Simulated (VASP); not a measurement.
# Fe (P4/nmm) in VASP: single point with PBE

Aim: the single point of Fe with PBE.

Program: VASP 6.6.1. These are calculated values, not measurements. Logs are shortened: lines on timing, memory, paths and dates and some standing lists are left out, and cuts for length are marked.

## Step 1: The cell of the first run

The structure is tetragonal, space group P4/nmm (No. 129). Conventional cell: a = 2.877 Å, b = 2.877 Å, c = 2.877 Å, α = 90.00°, β = 90.00°, γ = 90.00°. Fe (site symmetry 4mm) has 14 Fe at 2.46 to 2.88 Å within 3.2 Å.

## Step 2: Single point, PBE, non-collinear spin, typed start

Input file INCAR:

```
PREC = Accurate
ENCUT = 600
EDIFF = 1E-6
ISMEAR = -1
SIGMA = 0.27211386245988
LREAL = False
LASPH = True
NELM = 200
ALGO = Normal
ISIF = 2
LWAVE = False
LCHARG = False
LNONCOLLINEAR = True
MAGMOM = 0 0 2 0.894 0 1.789
LORBIT = 11
LMAXMIX = 4
GGA = PE
NBANDS = 28
GGA_COMPAT = False
```

Input file KPOINTS:

```
Automatic mesh
0
Gamma
  2 2 2
```

Input file POSCAR:

```
Fe
1.0
    2.8774640000      0.0000000000      0.0000000000
    0.0000000000      2.8774640000      0.0000000000
    0.0000000000      0.0000000000      2.8774640000
Fe
2
Direct
    0.0000000000      0.0000000000      0.0000000000
    0.5200000000      0.5000000000      0.5000000000
```

Potentials or basis: VASP PAW PBE potentials, release 64 (Fe).

On the command line:

```
> cat potpaw_PBE.64/Fe/POTCAR > POTCAR
> mpirun -np 1 vasp_ncl > vasp.out
```

OUTCAR:

```text
PREC = Accurate
   ENCUT = 600
   EDIFF = 1E-6
   ISMEAR = -1
   LREAL = False
   LASPH = True
   NELM = 200
   ISIF = 2
   LNONCOLLINEAR = True
   LORBIT = 11
   GGA = PE

 ion  position               nearest neighbor table
   1  0.000  0.000  0.000-   2 2.46   2 2.46   2 2.46   2 2.46   2 2.53   2 2.53   2 2.53   2 2.53

   2  0.520  0.500  0.500-   1 2.46   1 2.46   1 2.46   1 2.46   1 2.53   1 2.53   1 2.53   1 2.53

  LATTYP: Found a simple cubic cell.
 ALAT       =     2.8774640000

  Lattice vectors:

 A1 = (   2.8774640000,   0.0000000000,   0.0000000000)
 A2 = (   0.0000000000,   2.8774640000,   0.0000000000)
 A3 = (   0.0000000000,   0.0000000000,   2.8774640000)

Analysis of symmetry for initial positions (statically):
=====================================================================
 Subroutine PRICEL returns:
 Original cell was already a primitive cell.

 Routine SETGRP: Setting up the symmetry group for a
 simple cubic supercell.

 Subroutine GETGRP returns: Found 16 space group operations
 (whereof  8 operations were pure point group operations)
 out of a pool of 48 trial point group operations.

The static configuration has the point symmetry C_4v.
 The point group associated with its full space group is D_4h.

Analysis of symmetry for dynamics (positions and initial velocities):
=====================================================================
 Subroutine PRICEL returns:
 Original cell was already a primitive cell.

 Routine SETGRP: Setting up the symmetry group for a
 simple cubic supercell.

 Subroutine GETGRP returns: Found 16 space group operations
 (whereof  8 operations were pure point group operations)
 out of a pool of 48 trial point group operations.

The dynamic configuration has the point symmetry C_4v.
 The point group associated with its full space group is D_4h.

Analysis of structural, dynamic, and magnetic symmetry:
=====================================================================
 Subroutine PRICEL returns:
 Original cell was already a primitive cell.

 Routine SETGRP: Setting up the symmetry group for a
 simple cubic supercell.

 Subroutine GETGRP returns: Found  1 space group operations
 (whereof  1 operations were pure point group operations)
 out of a pool of 48 trial point group operations.

The overall configuration has the point symmetry C_1 .

 Subroutine INISYM returns: Found  1 space group operations
 (whereof  1 operations are pure point group operations),
 and found     1 'primitive' translations

----------------------------------------------------------------------------------------

                                     Primitive cell

  volume of cell :      23.8248

  direct lattice vectors                    reciprocal lattice vectors
     2.877464000  0.000000000  0.000000000     0.347528240  0.000000000  0.000000000
     0.000000000  2.877464000  0.000000000     0.000000000  0.347528240  0.000000000
     0.000000000  0.000000000  2.877464000     0.000000000  0.000000000  0.347528240

  length of vectors
     2.877464000  2.877464000  2.877464000     0.347528240  0.347528240  0.347528240

  position of ions in fractional coordinates (direct lattice)
     0.000000000  0.000000000  0.000000000
     0.520000000  0.500000000  0.500000000

  ion indices of the primitive-cell ions
   primitive index   ion index
                 1           1
                 2           2

----------------------------------------------------------------------------------------

 KPOINTS: Automatic mesh

Automatic generation of k-mesh.
 Grid dimensions read from file:
 generate k-points for:    2    2    2

 Generating k-lattice:

  Cartesian coordinates                     Fractional coordinates (reciprocal lattice)
     0.173764120  0.000000000  0.000000000     0.500000000  0.000000000  0.000000000
     0.000000000  0.173764120  0.000000000     0.000000000  0.500000000  0.000000000
     0.000000000  0.000000000  0.173764120     0.000000000  0.000000000  0.500000000

  Length of vectors
     0.173764120  0.173764120  0.173764120

  Shift w.r.t. Gamma in fractional coordinates (k-lattice)
     0.000000000  0.000000000  0.000000000

 Subroutine IBZKPT returns following result:
 ===========================================

 Found      8 irreducible k-points:

 Following reciprocal coordinates:
            Coordinates               Weight
  0.000000  0.000000  0.000000      1.000000
  0.500000  0.000000  0.000000      1.000000
  0.000000  0.500000  0.000000      1.000000
  0.000000  0.000000  0.500000      1.000000
  0.500000  0.500000  0.000000      1.000000
  0.000000  0.500000  0.500000      1.000000
  0.500000  0.000000  0.500000      1.000000
  0.500000  0.500000  0.500000      1.000000
   k-points           NKPTS =      8   k-points in BZ     NKDIM =      8   number of bands    NBANDS=     28
   number of dos      NEDOS =    301   number of ions     NIONS =      2
   total plane-waves  NPLWV =  13824
   dimension x,y,z NGX =    24 NGY =   24 NGZ =   24
   dimension x,y,z NGXF=    48 NGYF=   48 NGZF=   48
   ions per type =               2
   NGX,Y,Z   is equivalent  to a cutoff of  13.87, 13.87, 13.87 a.u.
   NGXF,Y,Z  is equivalent  to a cutoff of  27.73, 27.73, 27.73 a.u.
 SYSTEM =  unknown system
   PREC   = accura    normal or accurate (medium, high low for compatibility)
   ISTART =      0    job   : 0-new  1-cont  2-samecut
   ICHARG =      2    charge: 1-file 2-atom 10-const
   ISPIN  =      1    spin polarized calculation?
   LNONCOLLINEAR =      T non collinear calculations
   LSORBIT =      F    spin-orbit coupling
   LASPH  =      T    aspherical Exc in radial PAW
   ENCUT  =  600.0 eV  44.10 Ry    6.64 a.u.   5.75  5.75  5.75*2*pi/ulx,y,z
   NELM   =    200;   NELMIN=  2; NELMDL= -5     # of ELM steps
   EDIFF  = 0.1E-05   stopping-criterion for ELM
   LREAL  =      F    real-space projection
   EDIFFG = 0.1E-04   stopping-criterion for IOM
   NSW    =      0    number of steps for IOM
   IBRION =     -1    ionic relax: 0-MD 1-quasi-New 2-CG
   NFREE  =      0    steps in history (QN), initial steepest desc. (CG)
   ISIF   =      2    stress and relaxation
   ISYM   =      2    0-nonsym 1-usesym 2-fastsym
   POTIM  = 0.5000    time-step for ionic-motion
   TEBEG  =    0.0;   TEEND  =   0.0 temperature during run
   PSTRESS=    0.0 pullay stress
   NELECT =      16.0000    total number of electrons
   NUPDOWN=      -1.0000    fix difference up-down
   EMIN   =  10.00;   EMAX   =-10.00  energy-range for DOS
   EFERMI =   0.00;   METHOD = LEGACY
   ISMEAR =    -1;   SIGMA  =   0.27  broadening in eV -4-tet -1-fermi 0-gaus
   EFERMI_NEDOS =   21; number of points for ismear=-14 and -15
   IALGO  =     38    algorithm
   IMIX   =      4    mixing-type and parameters
     AMIX     =   0.40;   BMIX     =  1.00
     AMIX_MAG =   1.60;   BMIX_MAG =  1.00
  volume/ion in A,a.u.               =      11.91        80.39
  Fermi-wavevector in a.u.,A,eV,Ry     =   1.433634  2.709175 27.964138  2.055306
  Thomas-Fermi vector in A             =   2.553131
   LORBIT       =     11    0 simple, 1 ext, 2 COOP (PROOUT), +10 PAW based schemes
   GGA     = PE    functional components
   LHFCALC =     F    Hartree Fock is set to
   AEXX    =    0.0000 exact exchange contribution
   IVDW    =     0    specifies the selected vdW correction
   LEPSILON=     F    determine dielectric tensor
   LRPA    =     F    only Hartree local field effects (RPA)
  energy-cutoff  :      600.00
  volume of cell :       23.82
 maximum number of plane-waves:      1680
 NGX is ok and might be reduce to    24

 number of electron      15.9999986 magnetization       1.0507034     -0.0187697      4.4547306

 number of electron      15.9999986 magnetization       1.0668076      0.0072087      4.5200879

 Free energy of the ion-electron system (eV)
  ---------------------------------------------------
  ext. energy  EPLUGINS =         0.00000000
  ---------------------------------------------------
  free energy    TOTEN  =       -14.99134169 eV

  energy without entropy =      -14.00115314  energy(sigma->0) =      -14.49624741

 E-fermi :   5.7922     XC(G=0): -12.8341

 val. band max:        5.6832347123   @ k =   0.5000   0.0000   0.0000
 cond. band min:       5.8705896651   @ k =   0.0000   0.0000   0.0000
 fundamental gap:      0.1873549529
 Fermi energy:         5.7922264692

 k-point     1 :       0.0000    0.0000    0.0000
  band No.  band energies     occupation
      1      -3.0261      1.00000
      2      -2.4021      1.00000
      3       0.8225      1.00000
      4       0.8347      1.00000
      5       2.6572      0.99999
      6       2.6657      0.99999
[... 20 lines left out ...]
     27      15.4545      0.00000
     28      15.4908      0.00000
[... 187 lines left out ...]
 k-point     8 :       0.5000    0.5000    0.5000
  band No.  band energies     occupation
      1       2.2853      1.00000
      2       2.2853      1.00000
      3       2.3176      1.00000
      4       2.3176      1.00000
      5       2.3361      1.00000
      6       2.3361      1.00000
[... 20 lines left out ...]
     27      14.5246      0.00000
     28      14.5246      0.00000

------------------------ aborting loop because EDIFF is reached ----------------------------------------

  FORCE on cell =-STRESS in cart. coord.  units (eV):
  Direction    XX          YY          ZZ          XY          YZ          ZX
  --------------------------------------------------------------------------------------
  -------------------------------------------------------------------------------------
  Total        1.3484310      1.4613753      1.4610978     -0.0000004     -0.0000003     -0.0000024
  in kB       90.6796019     98.2749108     98.2562502     -0.0000269     -0.0000203     -0.0001639
  external PRESSURE =      95.7369210 kB  Pullay stress =       0.0000000 kB

 VOLUME and BASIS-vectors are now :
 -----------------------------------------------------------------------------
  energy-cutoff  :      600.00
  volume of cell :       23.82
      direct lattice vectors                 reciprocal lattice vectors
     2.877464000  0.000000000  0.000000000     0.347528240  0.000000000  0.000000000
     0.000000000  2.877464000  0.000000000     0.000000000  0.347528240  0.000000000
     0.000000000  0.000000000  2.877464000     0.000000000  0.000000000  0.347528240

 POSITION                                       TOTAL-FORCE (eV/Angst)
 -----------------------------------------------------------------------------------
      0.00000      0.00000      0.00000         0.150346     -0.000000     -0.000000
      1.49628      1.43873      1.43873        -0.150346      0.000000      0.000000
 -----------------------------------------------------------------------------------
    total drift:                               -0.000091     -0.000000      0.000000

  FREE ENERGIE OF THE ION-ELECTRON SYSTEM (eV)
  ---------------------------------------------------
  free  energy   TOTEN  =       -14.9913416891 eV

  energy  without entropy=      -14.0011531390  energy(sigma->0) =      -14.49624741

 total charge

# of ion       s       p       d       tot
------------------------------------------
    1        0.469   0.505   6.219   7.193
    2        0.469   0.505   6.219   7.193
--------------------------------------------------
tot          0.939   1.009  12.437  14.385

 magnetization (x)

# of ion       s       p       d       tot
------------------------------------------
    1       -0.012   0.017  -0.386  -0.381
    2        0.016   0.036   1.355   1.408
--------------------------------------------------
tot          0.005   0.053   0.969   1.027

 magnetization (y)

# of ion       s       p       d       tot
------------------------------------------
    1       -0.000   0.000   0.002   0.002
    2        0.000   0.000   0.005   0.005
--------------------------------------------------
tot          0.000   0.000   0.007   0.007

 magnetization (z)

# of ion       s       p       d       tot
------------------------------------------
    1        0.013   0.115   2.258   2.386
    2        0.007   0.110   1.847   1.964
--------------------------------------------------
tot          0.020   0.225   4.105   4.350
```

Wall time 2.2 min (1 thread of Intel Xeon (Emerald Rapids), shared host); peak memory 0.2 GiB.

What came out:

| Item | Value |
| --- | --- |
| Free energy | -14.9913 eV |
| Pressure | 9.6 GPa |
| Largest force | 0.150 eV/Å |
| Band gap on the k mesh | zero (bands 16 and 17 overlap by 0.39 eV) |
| Net moment | 4.64 μB per cell |
| Valence electrons inside the program's atomic spheres | Fe 7.19 |

Forces in eV/Å, atoms in the order of the input:
```
Fe   0.150  0.000  0.000
Fe  -0.150  0.000  0.000
```

Moments on the atoms (μB; x, y, z):
```
Fe  -0.38  0.00  2.39
Fe   1.41  0.01  1.96
```

Caveat: the k points lie up to 1.09 Å⁻¹ apart, too coarse for converged energies, forces and pressures; so wide a smearing shifts energies and pressures.

The gap in the log of VASP goes by the Fermi energy; the results here count the filled bands.